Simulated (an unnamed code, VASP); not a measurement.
**One calculation of Si3Ru4, two programs**

```
CELL_PARAMETERS angstrom
3.99050 0.00000 0.00000
-1.99525 3.45588 0.00000
0.00000 0.00000 7.85341
ATOMIC_POSITIONS crystal
Si 0.66667 0.33333 0.34265
Si 0.66667 0.33333 0.65735
Si 0.00000 0.00000 0.00000
Ru 0.33333 0.66667 0.50000
Ru 0.00000 0.00000 0.71723
Ru 0.00000 0.00000 0.28277
Ru 0.66667 0.33333 0.00000
```

Alike in both runs: functional PBE; k mesh 5 × 5 × 2; occupations gaussian, width 0.2 eV; no spin polarisation.

The unnamed code relaxed the structure, and its values are those at the end. VASP's run is a single point on that final structure, the one shown.

|  | VASP | unnamed code |
| --- | --- | --- |
| version | VASP 6.6.1 | unnamed code |
| potentials or method | VASP PAW PBE potentials, release 64 (Si, Ru_pv), cutoff 500 eV | scalar-relativistic, plane waves, PAW |
| valence electrons in the cell | 68 | 76 |

The unnamed code gave:

```
gap on the k mesh at the Fermi level (eV) : none
pressure (GPa)                            : -0.3
rms of the force components (eV/Å)        : 0.021
```

What did VASP give for the same quantities?

gap on the k mesh at the Fermi level (eV): none; pressure (GPa): -0.2; rms of the force components (eV/Å): 0.019.

A gap of «none» marks a metal or a gap that the smearing closes. VASP's potentials hold 68 valence electrons a cell and the unnamed code's 76, so a difference there can come from the potentials and not from the codes.

The k mesh is coarse, so the values compare programs but aren't converged.

How long it took:

- unnamed code: 25 s of wall time on 1 thread of an Intel Xeon Gold 6455B (Sapphire Rapids), started by `dft run input.yaml --threads 1 --pin off --max-ram 2560MiB --backend cpu --events-out ev --progress --plain --runs-dir out`.

Each run was timed once on a shared host, so it is rough. The unnamed code's time covers its whole relaxation, of 10 steps. The unnamed code was a development build. These times show the scale of the cost.
